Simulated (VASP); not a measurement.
Wanted: the native input for a VASP 6.6.1 run.

```
Task                   : single point
Functional             : PBE
Potentials or basis    : VASP PAW PBE potentials, release 64 (Y_sv, Zn, Hg)
Cutoff                 : 500 eV
k mesh                 : 8 × 8 × 8
Occupations            : gaussian, width 0.1 eV
Spin                   : no spin polarisation
Dipole correction      : no
Further INCAR settings : ALGO = Normal; EDIFF = 1e-06; NBANDS = 38
```

The structure of YZn3Hg lies in POSCAR:

```
YZn3Hg
1.0
    4.9140616180      0.0000000000      0.0000000000
    0.0000000000      4.9140616180      0.0000000000
    0.0000000000      0.0000000000      4.9140616180
Y Zn Hg
1 3 1
Direct
    0.0000000000      0.0000000000      0.0000000000
    0.5000000000      0.5000000000      0.0000000000
    0.0000000000      0.5000000000      0.5000000000
    0.5000000000      0.0000000000      0.5000000000
    0.5000000000      0.5000000000      0.5000000000
```

The input as run:

INCAR

```
PREC = Accurate
ENCUT = 500
EDIFF = 1E-6
ISMEAR = 0
SIGMA = 0.1
LREAL = F
LASPH = T
NELM = 120
ALGO = Normal
ISIF = 2
LWAVE = F
LCHARG = F
GGA = PE
NBANDS = 38
GGA_COMPAT = F
```

KPOINTS

```
Automatic mesh
0
Gamma
  8 8 8
```

Potentials or basis: VASP PAW PBE potentials, release 64 (Y_sv, Zn, Hg).

The run is started by

```console
$ cat potpaw_PBE.64/Y_sv/POTCAR potpaw_PBE.64/Zn/POTCAR potpaw_PBE.64/Hg/POTCAR > POTCAR
$ mpirun -np 1 vasp_std > vasp.out
```

Results of the run:

| Item | Value |
| --- | --- |
| Pressure | 0.4 GPa |
| Band gap on the k mesh | zero (an odd number of electrons rules out a gap without spin polarisation) |

Caveat: spin-orbit coupling is left out, which moves the levels of the heavy elements.

Wall time 2.2 min on 1 thread of Intel Xeon 8481C, with other jobs on the host, peak memory 0.31 GiB.
